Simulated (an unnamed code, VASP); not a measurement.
## Al2BP3: VASP beside the unnamed code

POSCAR

```
Al2BP3
1.0
    3.6565496871      0.0000000000      0.0000000000
   -1.8282748435      3.1666649192      0.0000000000
    0.0000000000      0.0000000000      9.1355759297
B Al P
1 2 3
Direct
    0.0000000000      0.0000000000      0.0065573311
    0.6666666667      0.3333333333      0.6794979474
    0.3333333333      0.6666666667      0.3226273278
    0.6666666667      0.3333333333      0.9388719397
    0.3333333333      0.6666666667      0.5798333975
    0.0000000000      0.0000000000      0.2226120566
```

Contents of INCAR.step1:

```
SYSTEM = Al2BP3
ALGO     = Normal         ! electronic algorithm
EDIFF    = 1E-4           ! SCF threshold, eV
ENCUT    = 520            ! plane-wave cutoff, eV
GGA      = PE             ! functional
ISMEAR   = 0              ! smearing method
LASPH    = .TRUE.         ! aspherical terms in the spheres
LCHARG   = .FALSE.        ! write CHGCAR
LREAL    = .FALSE.        ! projectors in reciprocal space
LWAVE    = .TRUE.         ! write WAVECAR
NBANDS   = 21             ! bands
NELM     = 60             ! most SCF steps
PREC     = Accurate       ! precision mode
SIGMA    = 0.01           ! smearing width, eV
```

File INCAR.step2:

```
SYSTEM = Al2BP3
ALGO     = Normal         ! electronic algorithm
EDIFF    = 1E-6           ! SCF threshold, eV
ENCUT    = 520            ! plane-wave cutoff, eV
ISIF     = 2              ! what is computed and relaxed
ISMEAR   = 0              ! smearing method
ISTART   = 1            
LASPH    = .TRUE.         ! aspherical terms in the spheres
LCHARG   = .FALSE.        ! write CHGCAR
LMIXTAU  = .TRUE.       
LREAL    = .FALSE.        ! projectors in reciprocal space
LWAVE    = .FALSE.        ! write WAVECAR
METAGGA  = R2SCAN         ! meta-GGA
NBANDS   = 21             ! bands
NELM     = 60             ! most SCF steps
PREC     = Accurate       ! precision mode
SIGMA    = 0.01           ! smearing width, eV
```

KPOINTS

```
k-points
0
G
  12 12 4
  0 0 0
```

Input for the unnamed code:

```yaml
crystal:
  lattice:
    - [3.6565496871, 0.0, 0.0]
    - [-1.8282748435, 3.1666649192, 0.0]
    - [0.0, 0.0, 9.1355759297]
  atoms:
    - { symbol: B, position: [0.0, 0.0, 0.0065573311] }
    - { symbol: Al, position: [0.6666666667, 0.3333333333, 0.6794979474] }
    - { symbol: Al, position: [0.3333333333, 0.6666666667, 0.3226273278] }
    - { symbol: P, position: [0.6666666667, 0.3333333333, 0.9388719397] }
    - { symbol: P, position: [0.3333333333, 0.6666666667, 0.5798333975] }
    - { symbol: P, position: [0.0, 0.0, 0.2226120566] }
kpoints:
  mp_grid: { grid: [12, 12, 4] }
  band_path:
    path:
      - [0.0, 0.0, 0.0]
      - [0.5, 0.0, 0.0]
      - [0.3333333333, 0.3333333333, 0.0]
      - [0.0, 0.0, 0.5]
      - [0.5, 0.0, 0.5]
      - [0.3333333333, 0.3333333333, 0.5]
      - [0.0, 0.5, 0.0]
    npoints: 1
hamiltonian:
  xc: r2scan
scf:
  occupations: { method: fixed }
  n_extra_bands: 5
output:
  forces: true
  stress: true
  eigenvalues: true
```

Alike in both runs: task single point; functional r2SCAN; k mesh 12 × 12 × 4; no spin polarisation.

```csv
,VASP,unnamed code
version,VASP 6.6.1,unnamed code
potentials or method,"VASP PAW PBE potentials, release 64 (B, Al, P)","plane waves, PAW"
plane-wave cutoff (eV),520,500
occupations,"gaussian, width 0.01 eV",fixed
valence electrons in the cell,24,24
```

The unnamed code gave:

- gap on the k mesh at the Fermi level (eV): 1.36
- pressure (GPa): 0.0
- traceless stress, the component that is largest in VASP (GPa): -0.02
- rms of the force components (eV/Å): 0.002

Task: What did VASP give for the same quantities?

Result: gap on the k mesh at the Fermi level (eV): 1.36; pressure (GPa): -0.3; traceless stress, the component that is largest in VASP (GPa): -0.08; rms of the force components (eV/Å): 0.007.

VASP's potentials were made for PBE, not for r2SCAN. Atom by atom the forces differ by 0.007 eV/Å (rms over components).

Cost of the runs:

|  | VASP | unnamed code |
| --- | --- | --- |
| wall time | not given | 8.4 s |
| run on | 1 core | 4 threads |
| processor | AMD EPYC 9R45 (Zen 5) | AMD EPYC 7R43 (Zen 3) |
| launch command | `mpirun -np 1 vasp_std > vasp.out` | `dft run input.yaml --threads 4 --pin off --max-ram 6451MiB --backend cpu --events-out ev --progress --plain --runs-dir out` |

Each time is that of a single run on a shared host, so it is rough. A time includes anything else that the run computed. The unnamed code was a development build.
